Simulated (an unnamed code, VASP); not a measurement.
# One calculation of Rh, two programs

```
Rh
1.0
    -2.67556    0.00000    0.00000
    -1.33778   -2.31711    0.00000
    -0.74321   -0.77237   17.45502
Rh
8
Direct
  0.93750 0.81250 0.56250
  0.99306 0.97917 0.06250
  0.25694 0.10417 0.68750
  0.31250 0.27083 0.18750
  0.90972 0.72917 0.81250
  0.96528 0.89583 0.31250
  0.56250 0.35417 0.93750
  0.61806 0.52083 0.43750
```

Alike in both runs: task single point; functional PBEsol; k mesh 16 × 16 × 3; occupations gaussian, width 0.15 eV; no spin polarisation.

|  | VASP | unnamed code |
| --- | --- | --- |
| version | VASP 6.6.1 | unnamed code |
| potentials or method | VASP PAW PBE potentials, release 64 (Rh_pv) | scalar-relativistic, plane waves, PAW |
| plane-wave cutoff (eV) | 500 | 420 |
| valence electrons in the cell | 120 | 136 |

```csv
,VASP,unnamed code,unnamed code less VASP
gap on the k mesh at the Fermi level (eV),none,none,-
pressure (GPa),1.3,1.3,+0.04
"traceless stress, the component that is largest in VASP (GPa)",-2.41,-2.41,+0.004
rms of the force components (eV/Å),0.377,0.375,-0.0025
```

VASP's potentials were made for PBE, not for PBEsol, and the unnamed code warns of the same on its side. Atom by atom the forces differ by 0.003 eV/Å (rms over components). A gap of «none» marks a metal or a gap that the smearing closes. With one functional, cell and mesh, what is left measures potentials, basis and numerics. VASP's potentials hold 120 valence electrons a cell and the unnamed code's 136, so a difference there can come from the potentials and not from the codes.

Run times:

|  | VASP | unnamed code |
| --- | --- | --- |
| wall time | not given | 87 s |
| run on | 4 cores (one MPI rank each) | 4 threads |
| processor | AMD EPYC 9R45 (Zen 5) | Arm Neoverse V1 |
| launch command | `mpirun -np 4 vasp_std > vasp.out` | `dft run input.yaml --threads 4 --pin off --max-ram 8192MiB --backend cpu --events-out ev --progress --plain --runs-dir out` |

Each time is that of a single run on a host shared with other jobs, which can slow it. A run may also have computed things that aren't shown. The unnamed code was a development build. These times show the scale of the cost.
